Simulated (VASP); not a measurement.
# NbC in VASP: further runs, part 2 of 2

VASP 6.6.1. The steps go on from the part before.

### 3 Single point, PBE

This run uses another cell than the first one, of 60.73 Å³/atom, 1.041 times its volume.

Input file INCAR:

```
PREC = Accurate ; ENCUT = 520
EDIFF = 1E-6 ; ISMEAR = 0
SIGMA = 0.05 ; LREAL = False
LASPH = True ; NELM = 120
ALGO = Normal ; ISIF = 2
LWAVE = False ; LCHARG = False
GGA = PE ; NBANDS = 82
GGA_COMPAT = False
```

Input file KPOINTS:

```
regular mesh
0
Gamma
  1 1 8
```

Input file POSCAR:

```
NbC
1.0
   15.7000000000      0.0000000000      0.0000000000
    0.0000000000     13.8000000000      0.0000000000
    0.0000000000      0.0000000000      4.4850863839
Nb C
8 8
Direct
    0.2857442810      0.5000000000      0.0000000000
    0.5714185730      0.5000000000      0.0000000000
    0.5714185730      0.3374968701      0.5000000000
    0.5714185730      0.6625031299      0.5000000000
    0.4285814270      0.5000000000      0.5000000000
    0.7142557190      0.5000000000      0.5000000000
    0.4285814270      0.3374968701      0.0000000000
    0.4285814270      0.6625031299      0.0000000000
    0.4285814270      0.5000000000      0.0000000000
    0.7142557190      0.5000000000      0.0000000000
    0.4285814270      0.3374968701      0.5000000000
    0.4285814270      0.6625031299      0.5000000000
    0.2857442810      0.5000000000      0.5000000000
    0.5714185730      0.5000000000      0.5000000000
    0.5714185730      0.3374968701      0.0000000000
    0.5714185730      0.6625031299      0.0000000000
```

Potentials or basis: VASP PAW PBE potentials, release 64 (Nb_sv, C).

Started as:

```bash
> cat potpaw_PBE.64/Nb_sv/POTCAR potpaw_PBE.64/C/POTCAR > POTCAR
> mpirun -np 1 vasp_std > vasp.out
```

OUTCAR:

```text
PREC = Accurate
   ENCUT = 520
   EDIFF = 1E-6
   ISMEAR = 0
   LREAL = False
   LASPH = True
   NELM = 120
   ISIF = 2
   GGA = PE

 ion  position               nearest neighbor table
   1  0.286  0.500  0.000-  13 2.24  13 2.24   9 2.24
   2  0.571  0.500  0.000-  14 2.24  14 2.24  10 2.24   9 2.24  16 2.24  15 2.24
   3  0.571  0.337  0.500-  15 2.24  15 2.24  11 2.24  14 2.24
[... 638 lines left out ...]
  -------------------------------------------------------------------------------------
  Total      -26.6907258    -17.9069501    -45.0491852      0.0000000      0.0000000      0.0000000
  in kB      -44.0069647    -29.5245070    -74.2759083      0.0000000      0.0000000      0.0000000
  external PRESSURE =     -49.2691267 kB  Pullay stress =       0.0000000 kB

 VOLUME and BASIS-vectors are now :
 -----------------------------------------------------------------------------
  energy-cutoff  :      520.00
  volume of cell :      971.74
      direct lattice vectors                 reciprocal lattice vectors
    15.700000000  0.000000000  0.000000000     0.063694268  0.000000000  0.000000000
     0.000000000 13.800000000  0.000000000     0.000000000  0.072463768  0.000000000
     0.000000000  0.000000000  4.485086384     0.000000000  0.000000000  0.222961146

 POSITION                                       TOTAL-FORCE (eV/Angst)
 -----------------------------------------------------------------------------------
      4.48619      6.90000      0.00000         2.607451      0.000000      0.000000
      8.97127      6.90000      0.00000         2.058131      0.000000      0.000000
      8.97127      4.65746      2.24254        -1.703493      3.078117     -0.000000
      8.97127      9.14254      2.24254        -1.703493     -3.078117      0.000000
      6.72873      6.90000      2.24254        -2.058131      0.000000      0.000000
     11.21381      6.90000      2.24254        -2.607451      0.000000      0.000000
[... 8 lines left out ...]
      8.97127      4.65746      0.00000        -1.501359     -1.087753      0.000000
      8.97127      9.14254      0.00000        -1.501359      1.087753      0.000000
 -----------------------------------------------------------------------------------
    total drift:                                0.000000     -0.000000      0.000000

  FREE ENERGIE OF THE ION-ELECTRON SYSTEM (eV)
  ---------------------------------------------------
  free  energy   TOTEN  =      -141.9109754649 eV

  energy  without entropy=     -141.8864526843  energy(sigma->0) =     -141.89871407
```

OSZICAR:

```text
N       E                     dE             d eps       ncg     rms          rms(c)
DAV:   1     0.121166520840E+04    0.12117E+04   -0.68248E+04  1100   0.137E+03
DAV:   2    -0.638612842060E+00   -0.12123E+04   -0.11762E+04  1098   0.445E+02
DAV:   3    -0.165289649741E+03   -0.16465E+03   -0.16273E+03  1104   0.127E+02
[... 18 lines left out ...]
DAV:  22    -0.141910911831E+03   -0.56344E-04   -0.29897E-06   744   0.423E-03    0.188E-03
DAV:  23    -0.141910958298E+03   -0.46466E-04   -0.29316E-06   720   0.346E-03    0.138E-03
DAV:  24    -0.141910969334E+03   -0.11036E-04   -0.70007E-07   680   0.272E-03    0.812E-04
DAV:  25    -0.141910975462E+03   -0.61284E-05   -0.12781E-06   688   0.214E-03    0.652E-04
DAV:  26    -0.141910975465E+03   -0.26230E-08   -0.20442E-07   648   0.176E-03
   1 F= -.14191098E+03 E0= -.14189871E+03  d E =-.245228E-01
```

Wall time 15 min (1 thread of Intel Xeon 6975P-C (Granite Rapids), shared host); peak memory 0.98 GiB.

Results:

```yaml
Free_energy: -141.9110 eV
Largest_force: 3.518 eV/Å
```

Forces in eV/Å, atoms in the order of the input:
```
Nb   2.607  0.000  0.000
Nb   2.058  0.000  0.000
Nb  -1.703  3.078  0.000
Nb  -1.703 -3.078  0.000
Nb  -2.058  0.000  0.000
Nb  -2.607  0.000  0.000
Nb   1.703  3.078  0.000
Nb   1.703 -3.078  0.000
C   -1.242  0.000  0.000
C   -0.305  0.000  0.000
C    1.501 -1.088  0.000
C    1.501  1.088  0.000
C    0.305  0.000  0.000
C    1.242  0.000  0.000
C   -1.501 -1.088  0.000
C   -1.501  1.088  0.000
```

Levels at points of the mesh, in eV from the Fermi level:
```csv
k point,band 65,band 66,band 67,band 68,band 69,band 70,band 71,band 72
"(0.00, 0.00, 0.00)",-0.16,-0.06,-0.01,0.01,0.06,0.19,0.34,0.41
"(0.00, 0.00, 0.50)",-0.52,-0.52,-0.09,-0.09,0.86,0.86,0.87,0.87
```
